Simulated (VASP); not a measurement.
# ScInSbP3 (P4/mmm) in VASP: a series of runs

Runs on ScInSbP3. Level: PBE. Tasks: single point, relaxation of cell and atoms.

All numbers are computed with VASP 6.6.1; they aren't measurements. Logs are shortened: lines on timing, memory, paths and dates and some standing lists are left out, and cuts for length are marked.

## Step 1: The cell of the first run

Symmetry: P4/mmm, No. 123, tetragonal system. The conventional cell has a = 4.966 Å, b = 4.966 Å, c = 5.817 Å, α = 90.00°, β = 90.00°, γ = 90.00°. Sc (site symmetry 4/mmm) has 4 P at 2.48 Å and 2 Sb at 2.91 Å within 3.3 Å. In (site symmetry 4/mmm) has 10 P at 2.91 to 3.82 Å and 4 Sb at 3.51 Å within 3.9 Å. Within 3.9 Å of Sb (site symmetry 4/mmm) lie 2 Sc at 2.91 Å and 4 In at 3.51 Å and 8 P at 3.82 Å. P (site symmetry mmm) has 2 Sc at 2.48 Å and 2 P at 2.48 Å within 3.3 Å. Within 3.3 Å of P (site symmetry 4/mmm) lie 4 P at 2.48 Å and 2 In at 2.91 Å.

The cell was generated, and may not be a known phase.

## Step 2: Single point, PBE

File INCAR:

```
ALGO = Fast
EDIFF = 1E-6
ENCUT = 520
GGA = PE
ISIF = 2
ISMEAR = 0
LASPH = True
LCHARG = False
LREAL = False
LWAVE = False
NBANDS = 31
NELM = 60
PREC = Accurate
SIGMA = 0.1
```

File KPOINTS:

```
k-points
0
Gamma
  4 4 4
```

File POSCAR:

```
ScInSbP3
1.0
    4.9658671769      0.0000000000      0.0000000000
    0.0000000000      4.9658671769      0.0000000000
    0.0000000000      0.0000000000      5.8169928725
Sc In Sb P
1 1 1 3
Direct
    0.0000000000      0.0000000000      0.0000000000
    0.5000000000      0.5000000000      0.5000000000
    0.0000000000      0.0000000000      0.5000000000
    0.0000000000      0.5000000000      0.0000000000
    0.5000000000      0.0000000000      0.0000000000
    0.5000000000      0.5000000000      0.0000000000
```

Potentials or basis: VASP PAW PBE potentials, release 64 (Sc_sv, In_d, Sb, P).

Started as:

```console
$ cat potpaw_PBE.64/Sc_sv/POTCAR potpaw_PBE.64/In_d/POTCAR potpaw_PBE.64/Sb/POTCAR potpaw_PBE.64/P/POTCAR > POTCAR
$ mpirun -np 1 vasp_std > vasp.out
```

OUTCAR:

```text
EDIFF = 1E-6
   ENCUT = 520
   GGA = PE
   ISIF = 2
   ISMEAR = 0
   LASPH = True
   LREAL = False
   NELM = 60
   PREC = Accurate

 ion  position               nearest neighbor table
   1  0.000  0.000  0.000-   4 2.48   5 2.48   4 2.48   5 2.48   3 2.91   3 2.91
   2  0.500  0.500  0.500-   6 2.91   6 2.91   3 3.51   3 3.51   3 3.51   3 3.51
   3  0.000  0.000  0.500-   1 2.91   1 2.91   2 3.51   2 3.51   2 3.51   2 3.51
   4  0.000  0.500  0.000-   1 2.48   6 2.48   1 2.48   6 2.48
   5  0.500  0.000  0.000-   1 2.48   6 2.48   6 2.48   1 2.48
   6  0.500  0.500  0.000-   4 2.48   5 2.48   5 2.48   4 2.48   2 2.91   2 2.91

  LATTYP: Found a simple tetragonal cell.
 ALAT       =     4.9658671769
 C/A-ratio  =     1.1713951794

  Lattice vectors:

 A1 = (   4.9658671769,   0.0000000000,   0.0000000000)
 A2 = (   0.0000000000,   4.9658671769,   0.0000000000)
 A3 = (   0.0000000000,   0.0000000000,   5.8169928725)

Analysis of symmetry for initial positions (statically):
=====================================================================
 Subroutine PRICEL returns:
 Original cell was already a primitive cell.

 Routine SETGRP: Setting up the symmetry group for a
 simple tetragonal supercell.

 Subroutine GETGRP returns: Found 16 space group operations
 (whereof 16 operations were pure point group operations)
 out of a pool of 16 trial point group operations.

The static configuration has the point symmetry D_4h.

Analysis of symmetry for dynamics (positions and initial velocities):
=====================================================================
 Subroutine PRICEL returns:
 Original cell was already a primitive cell.

 Routine SETGRP: Setting up the symmetry group for a
 simple tetragonal supercell.

 Subroutine GETGRP returns: Found 16 space group operations
 (whereof 16 operations were pure point group operations)
 out of a pool of 16 trial point group operations.

The dynamic configuration has the point symmetry D_4h.

 Subroutine INISYM returns: Found 16 space group operations
 (whereof 16 operations are pure point group operations),
 and found     1 'primitive' translations

----------------------------------------------------------------------------------------

                                     Primitive cell

  volume of cell :     143.4461
[... 90 lines left out ...]
   EDIFF  = 0.1E-05   stopping-criterion for ELM
   LREAL  =      F    real-space projection
   EDIFFG = 0.1E-04   stopping-criterion for IOM
   NSW    =      0    number of steps for IOM
   IBRION =     -1    ionic relax: 0-MD 1-quasi-New 2-CG
   NFREE  =      0    steps in history (QN), initial steepest desc. (CG)
   ISIF   =      2    stress and relaxation
   ISYM   =      2    0-nonsym 1-usesym 2-fastsym
   POTIM  = 0.5000    time-step for ionic-motion
   TEBEG  =    0.0;   TEEND  =   0.0 temperature during run
   PSTRESS=    0.0 pullay stress
   NELECT =      44.0000    total number of electrons
   NUPDOWN=      -1.0000    fix difference up-down
   EMIN   =  10.00;   EMAX   =-10.00  energy-range for DOS
   EFERMI =   0.00;   METHOD = LEGACY
   ISMEAR =     0;   SIGMA  =   0.10  broadening in eV -4-tet -1-fermi 0-gaus
   EFERMI_NEDOS =   21; number of points for ismear=-14 and -15
   IALGO  =     68    algorithm
   IMIX   =      4    mixing-type and parameters
     AMIX     =   0.40;   BMIX     =  1.00
     AMIX_MAG =   1.60;   BMIX_MAG =  1.00
  volume/ion in A,a.u.               =      23.91       161.34
  Fermi-wavevector in a.u.,A,eV,Ry     =   1.104069  2.086388 16.585066  1.218968
  Thomas-Fermi vector in A             =   2.240536
   LORBIT       =      0    0 simple, 1 ext, 2 COOP (PROOUT), +10 PAW based schemes
   GGA     = PE    functional components
   LHFCALC =     F    Hartree Fock is set to
   AEXX    =    0.0000 exact exchange contribution
   IVDW    =     0    specifies the selected vdW correction
   LEPSILON=     F    determine dielectric tensor
   LRPA    =     F    only Hartree local field effects (RPA)
 non-spin polarized calculation
 RMM-DIIS sequential band-by-band and
 Gauss-broadening in eV      SIGMA  =   0.10
  energy-cutoff  :      520.00
  volume of cell :      143.45
 maximum number of plane-waves:      3902
 NGX is ok and might be reduce to    40

 number of electron      44.0000000 magnetization

 Free energy of the ion-electron system (eV)
  ---------------------------------------------------
  ext. energy  EPLUGINS =         0.00000000
  ---------------------------------------------------
  free energy    TOTEN  =       -28.76853102 eV

  energy without entropy =      -28.74619959  energy(sigma->0) =      -28.75736531

 E-fermi :   5.3944     XC(G=0):  -9.6856

 val. band max:        5.3314265512   @ k =   0.2500   0.2500   0.2500
 cond. band min:       5.4050489073   @ k =   0.5000   0.2500   0.2500
 fundamental gap:      0.0736223561
 Fermi energy:         5.3944308131

 k-point     1 :       0.0000    0.0000    0.0000
  band No.  band energies     occupation
      1     -43.3591      2.00000
      2     -22.0963      2.00000
      3     -22.0963      2.00000
      4     -22.0373      2.00000
      5      -9.0104      2.00000
      6      -8.9187      2.00000
[... 601 lines left out ...]
     30      10.8923      0.00000
     31      10.9479      0.00000

------------------------ aborting loop because EDIFF is reached ----------------------------------------

  FORCE on cell =-STRESS in cart. coord.  units (eV):
  Direction    XX          YY          ZZ          XY          YZ          ZX
  --------------------------------------------------------------------------------------
  -------------------------------------------------------------------------------------
  Total       -0.1164612     -0.1164612     -0.0236037      0.0000000      0.0000000     -0.0000000
  in kB       -1.3007777     -1.3007777     -0.2636348      0.0000000      0.0000000     -0.0000000
  external PRESSURE =      -0.9550634 kB  Pullay stress =       0.0000000 kB

 VOLUME and BASIS-vectors are now :
 -----------------------------------------------------------------------------
  energy-cutoff  :      520.00
  volume of cell :      143.45
      direct lattice vectors                 reciprocal lattice vectors
     4.965867177  0.000000000  0.000000000     0.201374697  0.000000000  0.000000000
     0.000000000  4.965867177  0.000000000     0.000000000  0.201374697  0.000000000
     0.000000000  0.000000000  5.816992873     0.000000000  0.000000000  0.171910130

 POSITION                                       TOTAL-FORCE (eV/Angst)
 -----------------------------------------------------------------------------------
      0.00000      0.00000      0.00000         0.000000      0.000000      0.000000
      2.48293      2.48293      2.90850         0.000000      0.000000      0.000000
      0.00000      0.00000      2.90850         0.000000      0.000000      0.000000
      0.00000      2.48293      0.00000         0.000000      0.000000      0.000000
      2.48293      0.00000      0.00000         0.000000      0.000000      0.000000
      2.48293      2.48293      0.00000         0.000000      0.000000      0.000000
 -----------------------------------------------------------------------------------
    total drift:                               -0.000000      0.000000     -0.000000

  FREE ENERGIE OF THE ION-ELECTRON SYSTEM (eV)
  ---------------------------------------------------
  free  energy   TOTEN  =       -28.7685310234 eV

  energy  without entropy=      -28.7461995935  energy(sigma->0) =      -28.75736531
```

OSZICAR:

```text
N       E                     dE             d eps       ncg     rms          rms(c)
DAV:   1     0.397197916339E+03    0.39720E+03   -0.18190E+04  1116   0.139E+03
DAV:   2     0.145151692226E+02   -0.38268E+03   -0.37185E+03  1116   0.400E+02
DAV:   3    -0.282431000118E+02   -0.42758E+02   -0.41156E+02  1601   0.135E+02
[... 13 lines left out ...]
RMM:  17    -0.287685252718E+02   -0.85205E-05   -0.92200E-05  1461   0.351E-02    0.150E-02
RMM:  18    -0.287685284454E+02   -0.31736E-05   -0.40858E-05  1376   0.245E-02    0.144E-02
RMM:  19    -0.287685303696E+02   -0.19242E-05   -0.25757E-05  1282   0.186E-02    0.135E-02
RMM:  20    -0.287685310143E+02   -0.64466E-06   -0.13333E-05  1214   0.145E-02    0.113E-02
RMM:  21    -0.287685310234E+02   -0.91877E-08   -0.73082E-06  1153   0.122E-02
   1 F= -.28768531E+02 E0= -.28757365E+02  d E =-.223314E-01
```

Run time: 2.4 min. Hardware: 1 thread of Oxide Virtual Turin-like, shared host; peak memory 0.28 GiB.

Results:

* Free energy: -28.7685 eV
* Pressure: -0.1 GPa
* Band gap on the k mesh: zero (bands 22 and 23 overlap by 0.86 eV)

Stress tensor (GPa, compression positive):
```
-0.13  0.00  0.00
 0.00 -0.13  0.00
 0.00  0.00 -0.03
```

Caveat: spin-orbit coupling is left out, which moves the levels of the heavy elements.

## Step 3: Single point, PBE

This run uses another cell than the first one, of 24.43 Å³/atom.

File INCAR:

```
SYSTEM = ScInSbP3
PREC = Accurate
ENCUT = 520
EDIFF = 1E-6
ISMEAR = 0
SIGMA = 0.1
LREAL = .False.
LASPH = .True.
NELM = 60
ALGO = Normal
ISIF = 2
LWAVE = .False.
LCHARG = .False.
GGA = PE
NBANDS = 31
```

File KPOINTS:

```
regular mesh
0
Gamma
  4 4 4
  0 0 0
```

POSCAR, as its differences from that of step 2:

```diff
@@ -2,5 +2,5 @@
 1.0
-    4.9658671769      0.0000000000      0.0000000000
-    0.0000000000      4.9658671769      0.0000000000
-    0.0000000000      0.0000000000      5.8169928725
+    4.9947501600      0.0000000000      0.0000000000
+    0.0000000000      4.9947501600      0.0000000000
+    0.0000000000      0.0000000000      5.8762637800
 Sc In Sb P
```

Potentials or basis: VASP PAW PBE potentials, release 64 (Sc_sv, In_d, Sb, P).

Started as:

```console
$ cat potpaw_PBE.64/Sc_sv/POTCAR potpaw_PBE.64/In_d/POTCAR potpaw_PBE.64/Sb/POTCAR potpaw_PBE.64/P/POTCAR > POTCAR
$ mpirun -np 1 vasp_std > vasp.out
```

OUTCAR:

```text
SYSTEM = ScInSbP3
   PREC = Accurate
   ENCUT = 520
   EDIFF = 1E-6
   ISMEAR = 0
   LREAL = .False.
   LASPH = .True.
   NELM = 60
   ISIF = 2
   GGA = PE

 ion  position               nearest neighbor table
   1  0.000  0.000  0.000-   4 2.50   5 2.50   4 2.50   5 2.50   3 2.94   3 2.94
   2  0.500  0.500  0.500-   6 2.94   6 2.94   3 3.53   3 3.53   3 3.53   3 3.53
   3  0.000  0.000  0.500-   1 2.94   1 2.94   2 3.53   2 3.53   2 3.53   2 3.53
   4  0.000  0.500  0.000-   1 2.50   6 2.50   1 2.50   6 2.50
   5  0.500  0.000  0.000-   1 2.50   6 2.50   6 2.50   1 2.50
   6  0.500  0.500  0.000-   4 2.50   5 2.50   5 2.50   4 2.50   2 2.94   2 2.94

  LATTYP: Found a simple tetragonal cell.
 ALAT       =     4.9947501600
 C/A-ratio  =     1.1764880308

  Lattice vectors:

 A1 = (   4.9947501600,   0.0000000000,   0.0000000000)
 A2 = (   0.0000000000,   4.9947501600,   0.0000000000)
 A3 = (   0.0000000000,   0.0000000000,   5.8762637800)

Analysis of symmetry for initial positions (statically):
=====================================================================
 Subroutine PRICEL returns:
 Original cell was already a primitive cell.

 Routine SETGRP: Setting up the symmetry group for a
 simple tetragonal supercell.

 Subroutine GETGRP returns: Found 16 space group operations
 (whereof 16 operations were pure point group operations)
 out of a pool of 16 trial point group operations.

The static configuration has the point symmetry D_4h.

Analysis of symmetry for dynamics (positions and initial velocities):
=====================================================================
 Subroutine PRICEL returns:
 Original cell was already a primitive cell.

 Routine SETGRP: Setting up the symmetry group for a
 simple tetragonal supercell.

 Subroutine GETGRP returns: Found 16 space group operations
 (whereof 16 operations were pure point group operations)
 out of a pool of 16 trial point group operations.

The dynamic configuration has the point symmetry D_4h.

[... 121 lines left out ...]
  Fermi-wavevector in a.u.,A,eV,Ry     =   1.096098  2.071325 16.346464  1.201431
  Thomas-Fermi vector in A             =   2.232434
   LORBIT       =      0    0 simple, 1 ext, 2 COOP (PROOUT), +10 PAW based schemes
   GGA     = PE    functional components
   LHFCALC =     F    Hartree Fock is set to
   AEXX    =    0.0000 exact exchange contribution
   IVDW    =     0    specifies the selected vdW correction
   LEPSILON=     F    determine dielectric tensor
   LRPA    =     F    only Hartree local field effects (RPA)
 non-spin polarized calculation
 Gauss-broadening in eV      SIGMA  =   0.10
  energy-cutoff  :      520.00
  volume of cell :      146.60
 maximum number of plane-waves:      3978
 NGX is ok and might be reduce to    40

 number of electron      44.0000006 magnetization

 Free energy of the ion-electron system (eV)
  ---------------------------------------------------
  ext. energy  EPLUGINS =         0.00000000
  ---------------------------------------------------
  free energy    TOTEN  =       -28.75606978 eV

  energy without entropy =      -28.73252767  energy(sigma->0) =      -28.74429873

 E-fermi :   5.1759     XC(G=0):  -9.5914

 val. band max:        5.1135119855   @ k =   0.2500   0.2500   0.2500
 cond. band min:       5.1880551656   @ k =   0.5000   0.2500   0.2500
 fundamental gap:      0.0745431801
 Fermi energy:         5.1758549439

 k-point     1 :       0.0000    0.0000    0.0000
  band No.  band energies     occupation
      1     -43.6475      2.00000
      2     -22.3707      2.00000
      3     -22.3707      2.00000
      4     -22.3181      2.00000
      5      -9.1952      2.00000
      6      -9.1218      2.00000
[... 601 lines left out ...]
     30      10.1186      0.00000
     31      10.6690      0.00000

------------------------ aborting loop because EDIFF is reached ----------------------------------------

  FORCE on cell =-STRESS in cart. coord.  units (eV):
  Direction    XX          YY          ZZ          XY          YZ          ZX
  --------------------------------------------------------------------------------------
  -------------------------------------------------------------------------------------
  Total       -1.1048453     -1.1048453     -1.1404294      0.0000000      0.0000000      0.0000000
  in kB      -12.0748910    -12.0748910    -12.4637917      0.0000000      0.0000000      0.0000000
  external PRESSURE =     -12.2045245 kB  Pullay stress =       0.0000000 kB

 VOLUME and BASIS-vectors are now :
 -----------------------------------------------------------------------------
  energy-cutoff  :      520.00
  volume of cell :      146.60
      direct lattice vectors                 reciprocal lattice vectors
     4.994750160  0.000000000  0.000000000     0.200210214  0.000000000  0.000000000
     0.000000000  4.994750160  0.000000000     0.000000000  0.200210214  0.000000000
     0.000000000  0.000000000  5.876263780     0.000000000  0.000000000  0.170176159

 POSITION                                       TOTAL-FORCE (eV/Angst)
 -----------------------------------------------------------------------------------
      0.00000      0.00000      0.00000         0.000000      0.000000      0.000000
      2.49738      2.49738      2.93813         0.000000      0.000000      0.000000
      0.00000      0.00000      2.93813         0.000000      0.000000      0.000000
      0.00000      2.49738      0.00000         0.000000      0.000000      0.000000
      2.49738      0.00000      0.00000         0.000000      0.000000      0.000000
      2.49738      2.49738      0.00000         0.000000      0.000000      0.000000
 -----------------------------------------------------------------------------------
    total drift:                               -0.000000      0.000000     -0.000000

  FREE ENERGIE OF THE ION-ELECTRON SYSTEM (eV)
  ---------------------------------------------------
  free  energy   TOTEN  =       -28.7560697807 eV

  energy  without entropy=      -28.7325276699  energy(sigma->0) =      -28.74429873
```

OSZICAR:

```text
N       E                     dE             d eps       ncg     rms          rms(c)
DAV:   1     0.392657363399E+03    0.39266E+03   -0.18232E+04  1116   0.140E+03
DAV:   2     0.138471847131E+02   -0.37881E+03   -0.36846E+03  1116   0.403E+02
DAV:   3    -0.279819139886E+02   -0.41829E+02   -0.39921E+02  1585   0.134E+02
DAV:   4    -0.303170317840E+02   -0.23351E+01   -0.22862E+01  1476   0.323E+01
DAV:   5    -0.304299664071E+02   -0.11293E+00   -0.11267E+00  1699   0.788E+00    0.115E+01
DAV:   6    -0.288980356448E+02    0.15319E+01   -0.83260E+00  1683   0.184E+01    0.514E+00
DAV:   7    -0.287885593937E+02    0.10948E+00   -0.85202E-01  1395   0.359E+00    0.297E+00
DAV:   8    -0.287573399724E+02    0.31219E-01   -0.12375E-01  1460   0.191E+00    0.105E+00
DAV:   9    -0.287558233273E+02    0.15166E-02   -0.23838E-02  1700   0.892E-01    0.313E-01
DAV:  10    -0.287559413554E+02   -0.11803E-03   -0.25374E-03  1515   0.258E-01    0.191E-01
DAV:  11    -0.287560726952E+02   -0.13134E-03   -0.39201E-04  1571   0.128E-01    0.510E-02
DAV:  12    -0.287560706804E+02    0.20148E-05   -0.86158E-05  1534   0.493E-02    0.236E-02
DAV:  13    -0.287560697235E+02    0.95694E-06   -0.14453E-05  1362   0.194E-02    0.723E-03
DAV:  14    -0.287560697807E+02   -0.57202E-07   -0.14510E-06  1083   0.116E-02
   1 F= -.28756070E+02 E0= -.28744299E+02  d E =-.235421E-01
```

stdout:

```text
POSCAR found type information on POSCAR ScInSbP
 POSCAR found :  4 types and       6 ions
 scaLAPACK will be used
 LDA part: xc-table for (Slater+PW92), standard interpolation
 POSCAR, INCAR and KPOINTS ok, starting setup
 FFT: planning ... GRIDC
 FFT: planning ... GRID_SOFT
 FFT: planning ... GRID
 WAVECAR not read
 entering main loop
```

Run time: 89 s. Hardware: 1 thread of Oxide Virtual Turin-like, shared host; peak memory 0.28 GiB.

Results:

- Free energy: -28.7561 eV
- Pressure: -1.2 GPa
- Band gap on the k mesh: zero (bands 22 and 23 overlap by 0.83 eV)

Caveat: spin-orbit coupling is left out, which moves the levels of the heavy elements.

[end of part 1 of 2]

The gap in the log of VASP goes by the Fermi energy; the results here count the filled bands.